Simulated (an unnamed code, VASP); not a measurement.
One calculation of KCl, two programs

Contents of INCAR:

```
PREC = Accurate
ENCUT = 520
EDIFF = 1E-8
ISMEAR = -1
SIGMA = 0.03
LREAL = F
LASPH = T
NELM = 80
ALGO = Normal
ISIF = 2
LWAVE = F
LCHARG = F
LEFG = T
NBANDS = 15
```

KPOINTS

```
Automatic mesh
0
Gamma
  7 7 7
```

File POSCAR:

```
KCl
1.0
    0.0000000000      3.1561000000      3.1245390000
    3.1561000000      0.0000000000      3.1245390000
    3.1561000000      3.1561000000      0.0000000000
K Cl
1 1
Direct
    0.0000000000      0.0000000000      0.0000000000
    0.5000000000      0.5000000000      0.5000000000
```

Input for the unnamed code:

```yaml
crystal:
  lattice:
    - [0.0, 3.1561, 3.124539]
    - [3.1561, 0.0, 3.124539]
    - [3.1561, 3.1561, 0.0]
  atoms:
    - { symbol: K, position: [0.0, 0.0, 0.0] }
    - { symbol: Cl, position: [0.5, 0.5, 0.5] }
kpoints:
  mp_grid: { grid: [7, 7, 7] }
scf:
  occupations: { method: fermi_dirac, width: 0.03 }
hamiltonian:
  xc: lda
  pseudopotentials: { kind: all_electron, datasets: crystal }
output:
  forces: true
  stress: true
  eigenvalues: true
  efg: { contact_densities: true }
```

Change from the starting cell: zz strain of -1 %, crystal datasets.

Alike in both runs: task electric field gradients; functional LDA; k mesh 7 × 7 × 7; occupations fermi-dirac, width 0.03 eV; no spin polarisation.

|  | VASP | unnamed code |
| --- | --- | --- |
| version | VASP 6.6.1 | unnamed code |
| potentials or method | VASP PAW LDA potentials, release 64 (K_sv, Cl), cutoff 520 eV | all-electron PAW with datasets made for the crystal, scalar-relativistic |

The unnamed code gave:

- gap on the k mesh at the Fermi level (eV): 4.74
- pressure (GPa): -1.9
- traceless stress, the component that is largest in VASP (GPa): 0.20
- size of Vzz on the site where it differs most (V/Å²): 1.9

Question: Which values does VASP return?

Answer: gap on the k mesh at the Fermi level (eV): 4.75; pressure (GPa): -1.9; traceless stress, the component that is largest in VASP (GPa): 0.20; size of Vzz on the site where it differs most (V/Å²): 1.9.

LDA's correlation is that of Perdew and Zunger in VASP and of Perdew and Wang (1992) in the unnamed code. The unnamed code ran all-electron here, and VASP with PAW potentials.

Cost of the runs:

|  | unnamed code | VASP |
| --- | --- | --- |
| wall time | 6.4 s | not given |
| run on | 1 thread | 1 core |
| processor | Arm Neoverse N1 | Intel Xeon Platinum 8259CL (Skylake/Cascade Lake) |
| launch command | `dft run input.yaml --threads 1 --pin off --max-ram 3072MiB --backend cpu --events-out ev --progress --plain --runs-dir out` | `mpirun -np 1 vasp_std > vasp.out` |

Each run was timed once on a host shared with other jobs, which can slow it. A run may also have computed things that aren't shown. The unnamed code was a development build. These times show the scale of the cost.
